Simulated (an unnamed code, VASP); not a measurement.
## Hf5C3: VASP beside the unnamed code

INCAR

```
SYSTEM = Hf5C3
  PREC = Accurate
  ENCUT = 600
  EDIFF = 1E-6
  ISMEAR = 0
  SIGMA = 0.2
  LREAL = .FALSE.
  LASPH = .TRUE.
  NELM = 100
  ALGO = Normal
  ISIF = 3
  LWAVE = .FALSE.
  LCHARG = .FALSE.
  GGA = PE
  IBRION = 2
  NSW = 36
  EDIFFG = -0.08
```

The input KPOINTS:

```
Automatic mesh
0
G
  3 3 3
  0 0 0
```

File POSCAR:

```
Hf5C3
1.0
    5.3668877800      0.0000000000      0.0000000000
    0.0000000000      5.3668877800      0.0000000000
    0.0000000000      0.0000000000      5.3668877800
Hf C
5 3
Direct
    0.0000000000      0.0000000000      0.0000000000
    0.0000000000      0.5000000000      0.5000000000
    0.5000000000      0.0000000000      0.5000000000
    0.5000000000      0.5000000000      0.0000000000
    0.5000000000      0.5000000000      0.5000000000
    0.5000000000      0.0000000000      0.0000000000
    0.0000000000      0.5000000000      0.0000000000
    0.0000000000      0.0000000000      0.5000000000
```

Input for the unnamed code:

```yaml
crystal:
  lattice:
    - [5.36688778, 0.0, 0.0]
    - [0.0, 5.36688778, 0.0]
    - [0.0, 0.0, 5.36688778]
  atoms:
    - { symbol: Hf, position: [0.0, 0.0, 0.0] }
    - { symbol: Hf, position: [0.0, 0.5, 0.5] }
    - { symbol: Hf, position: [0.5, 0.0, 0.5] }
    - { symbol: Hf, position: [0.5, 0.5, 0.0] }
    - { symbol: Hf, position: [0.5, 0.5, 0.5] }
    - { symbol: C, position: [0.5, 0.0, 0.0] }
    - { symbol: C, position: [0.0, 0.5, 0.0] }
    - { symbol: C, position: [0.0, 0.0, 0.5] }
basis:
  ecutwfc: 420
kpoints:
  mp_grid: { grid: [3, 3, 3] }
hamiltonian:
  xc: pbe
scf:
  occupations: { method: gaussian, width: 0.2 }
  lower_state_search: "off"
output:
  forces: true
  stress: true
  eigenvalues: true
relax:
  adjacent_minimum: "off"
  f_tol: 0.08
  max_steps: 16
  cell: { stress_tol: 0.8 }
```

Alike in both runs: task relaxation of cell and atoms; functional PBE; k mesh 3 × 3 × 3; occupations gaussian, width 0.2 eV; no spin polarisation.

|  | VASP | unnamed code |
| --- | --- | --- |
| version | VASP 6.6.1 | unnamed code |
| potentials or method | VASP PAW PBE potentials, release 64 (Hf_pv, C), cutoff 600 eV | scalar-relativistic, plane waves, PAW |
| valence electrons in the cell | 62 | 142 |

The unnamed code gave:

```
gap on the k mesh at the Fermi level, each at its own relaxed structure (eV) : none
relaxed volume (Å³/atom)                                                     : 15.79
relaxed length of the cell vector where the two differ most in proportion (Å)              : 5.017
```

**Question.** Estimate VASP's values.

**Answer.** gap on the k mesh at the Fermi level, each at its own relaxed structure (eV): none; relaxed volume (Å³/atom): 15.68; relaxed length of the cell vector where the two differ most in proportion (Å): 5.006.

A gap of «none» marks a metal or a gap that the smearing closes. VASP's potentials hold 62 valence electrons a cell and the unnamed code's 142, so a difference there can come from the potentials and not from the codes.

The k mesh is coarse, so the values compare programs but aren't converged. Spin-orbit coupling is off throughout. Noted on VASP's run: the volume moved by over 15 %.

Run times:

|  | VASP | unnamed code |
| --- | --- | --- |
| wall time | not given | 15 s |
| run on | 1 core | 1 thread |
| processor | Intel Xeon 8259CL | Intel Xeon 6975P-C (Granite Rapids) |
| launch command | `mpirun -np 1 vasp_std > vasp.out` | `dft run input.yaml --threads 1 --pin off --max-ram 2560MiB --backend cpu --events-out ev --progress --plain --runs-dir out` |

Each run was timed once on a shared host, so it is rough. The unnamed code's time covers its whole relaxation, of 5 steps. The unnamed code was a development build.
